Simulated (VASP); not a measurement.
Input of a VASP 6.6.1 run:

Contents of POSCAR:

```
SnO2
1.0
    3.2208223525      0.0000000000      0.0000000000
   -1.6104111762      2.7893139784      0.0000000000
    0.0000000000      0.0000000000     28.5336526072
Sn O
1 2
Direct
    0.0000000000      0.0000000000      0.3154170314
    0.3333333333      0.6666666667      0.3496468758
    0.6666666667      0.3333333333      0.2811871870
```

The input INCAR.step1:

```
SYSTEM = SnO2
  PREC = Accurate
  ENCUT = 520
  ISMEAR = 0
  SIGMA = 0.01
  LREAL = .False.
  LASPH = .True.
  NELM = 60
  LDIPOL = .True.
  IDIPOL = 3
  DIPOL = 0.5 0.5 0.315
  NBANDS = 20
  GGA = PE
  ALGO = Normal
  EDIFF = 1E-4
  LWAVE = .True.
  LCHARG = .False.
```

Contents of INCAR.step2:

```
SYSTEM = SnO2
  PREC = Accurate
  ENCUT = 520
  EDIFF = 1E-6
  ISMEAR = 0
  SIGMA = 0.01
  LREAL = .False.
  LASPH = .True.
  NELM = 60
  ALGO = Normal
  ISIF = 2
  LWAVE = .False.
  LCHARG = .False.
  LDIPOL = .True.
  IDIPOL = 3
  DIPOL = 0.5 0.5 0.315
  METAGGA = R2SCAN
  LMIXTAU = .True.
  NBANDS = 20
  ISTART = 1
```

File KPOINTS:

```
regular mesh
0
Gamma
  12 12 1
  0 0 0
```

Potentials or basis: VASP PAW PBE potentials, release 64 (Sn_d, O).

Command:

```sh
$ cat potpaw_PBE.64/Sn_d/POTCAR potpaw_PBE.64/O/POTCAR > POTCAR
$ cp INCAR.step1 INCAR
$ mpirun -np 1 vasp_std > vasp.out
$ cp INCAR.step2 INCAR
$ mpirun -np 1 vasp_std > vasp.out
```

Question: Estimate the largest force.

Answer: 0.083 eV/Å.

Question: What does it give for the band gap on the k mesh?

Answer: 3.23 eV (least direct gap 3.88 eV).

Forces in eV/Å, atoms in the order of the input:
```
Sn   0.000  0.000  0.000
O    0.000  0.000  0.083
O    0.000  0.000 -0.083
```

Caveat: the cell differs from its parent crystal (strain +1.0%); the PAW data sets were made with another functional, which shifts forces and pressure a little; spin-orbit coupling is left out, which moves the levels of the heavy elements.

Run time: the r2SCAN single point behind this (3 atoms in its input) took 14 min of wall time on one MPI rank of Intel Xeon 8259CL. The host was shared with other jobs, which can slow a run.
